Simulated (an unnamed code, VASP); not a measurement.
Ru: VASP beside the unnamed code

The input INCAR:

```
PREC     = Accurate       # precision mode
ENCUT    = 600            # plane-wave cutoff, eV
EDIFF    = 1E-7           # SCF threshold, eV
ISMEAR   = 0              # smearing method
SIGMA    = 0.1            # smearing width, eV
LREAL    = F              # projectors in reciprocal space
LASPH    = T              # aspherical terms in the spheres
NELM     = 100            # most SCF steps
ALGO     = Fast           # electronic algorithm
ISIF     = 3              # what is computed and relaxed
LWAVE    = F              # write WAVECAR
LCHARG   = F              # write CHGCAR
GGA      = PE             # functional
IBRION   = 2              # ionic algorithm
NSW      = 90             # ionic steps
EDIFFG   = -0.04          # ionic threshold
```

Contents of KPOINTS:

```
Automatic mesh
0
Gamma
  9 9 9
```

File POSCAR:

```
Ru
1.0
    1.4130400140      0.8158190324      6.8291337230
   -1.4130400140      0.8158190324      6.8291337230
    0.0000000000     -1.6316380650      6.8291337230
Ru
3
Direct
    0.0000000000      0.0000000000      0.0000000000
    0.2222200000      0.2222200000      0.2222200000
    0.7777800000      0.7777800000      0.7777800000
```

Input for the unnamed code:

```yaml
crystal:
  lattice:
    - [1.413040014, 0.8158190324, 6.829133723]
    - [-1.413040014, 0.8158190324, 6.829133723]
    - [0.0, -1.631638065, 6.829133723]
  atoms:
    - { symbol: Ru, position: [0.0, 0.0, 0.0] }
    - { symbol: Ru, position: [0.22222, 0.22222, 0.22222] }
    - { symbol: Ru, position: [0.77778, 0.77778, 0.77778] }
basis:
  ecutwfc: 420
kpoints:
  mp_grid: { grid: [9, 9, 9] }
hamiltonian:
  xc: pbe
scf:
  occupations: { method: gaussian, width: 0.1 }
  lower_state_search: "off"
output:
  forces: true
  stress: true
  eigenvalues: true
relax:
  adjacent_minimum: "off"
  f_tol: 0.04
  max_steps: 70
  cell: { stress_tol: 0.4 }
```

Alike in both runs: task relaxation of cell and atoms; functional PBE; k mesh 9 × 9 × 9; occupations gaussian, width 0.1 eV; no spin polarisation.

```csv
,VASP,unnamed code
version,VASP 6.6.1,unnamed code
potentials or method,"VASP PAW PBE potentials, release 64 (Ru_pv)","scalar-relativistic, plane waves, PAW"
plane-wave cutoff (eV),600,420
valence electrons in the cell,42,48
```

```tsv
	VASP	unnamed code	unnamed code less VASP
gap on the k mesh at the Fermi level, each at its own relaxed structure (eV)	none	none	-
relaxed volume (Å³/atom)	13.81	13.80	-0.012
relaxed length of the cell vector where the two differ most in proportion (Å)	6.658	6.658	+0.0009
```

A gap of «none» marks a metal or a gap that the smearing closes. VASP's potentials hold 42 valence electrons a cell and the unnamed code's 48, so a difference there can come from the potentials and not from the codes.
